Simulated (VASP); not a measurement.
HfO2: single point with PBE

The system is HfO2.

```
Hf O
1.0
     3.60482    0.00000    0.00000
     0.00000    3.60482    0.00000
     0.00000    0.00000    5.26548
Hf O
2 4
Direct
  0.75000 0.25000 0.75000
  0.25000 0.75000 0.25000
  0.25000 0.25000 0.05684
  0.25000 0.25000 0.55684
  0.75000 0.75000 0.94316
  0.75000 0.75000 0.44316
```

| Item | Value |
| --- | --- |
| Program | VASP 6.6.1 |
| Task | single point |
| Functional | PBE |
| Potentials or basis | VASP PAW PBE potentials, release 64 (Hf_pv, O) |
| Cutoff | 600 eV |
| k mesh | 6 × 6 × 4 |
| Occupations | gaussian, width 0.02 eV |
| Spin | no spin polarisation |

```yaml
Pressure: -3.5 GPa
Largest_force: 0.051 eV/Å
Band_gap_on_the_k_mesh: 4.65 eV (least direct gap 4.72 eV)
```

Forces on the atoms (eV/Å):
```
Hf   0.000  0.000  0.000
Hf   0.000  0.000  0.000
O    0.000  0.000  0.051
O    0.000  0.000  0.051
O    0.000  0.000 -0.051
O    0.000  0.000 -0.051
```

Stress tensor (GPa, compression positive):
```
-3.53  0.00  0.00
 0.00 -3.53  0.00
 0.00  0.00 -3.34
```

Levels at points of the mesh, in eV from the valence-band top:
```
           k point  band 18  band 19  band 20  band 21  band 22  band 23  band 24  band 25  band 26  band 27
(0.00, 0.00, 0.00)    -1.33    -0.80    -0.15    -0.07    -0.07     4.65     4.66     5.83     5.97     6.32
(0.50, 0.00, 0.00)    -2.07    -1.38    -1.38    -0.15    -0.15     5.02     5.02     5.98     5.98     7.15
(0.50, 0.50, 0.00)    -1.02    -0.73    -0.73    -0.67    -0.67     5.72     5.72     5.96     5.96     6.93
(0.00, 0.00, 0.50)    -2.65    -0.71    -0.71     0.00     0.00     5.25     5.25     5.57     5.57     8.40
(0.50, 0.00, 0.50)    -1.83    -1.38    -1.38    -0.89    -0.89     5.13     5.13     5.52     5.52     7.15
(0.50, 0.50, 0.50)    -1.83    -1.45    -1.45    -0.11    -0.11     5.78     5.78     6.22     6.22     7.05
```

It took 2.1 min on 1 thread of Intel(R) Xeon(R) Processor (Emerald Rapids) (shared host), peak memory 0.22 GiB.

Caveat: the cell stands under tension; spin-orbit coupling is left out, which moves the levels of the heavy elements. A k mesh can miss the band edges.
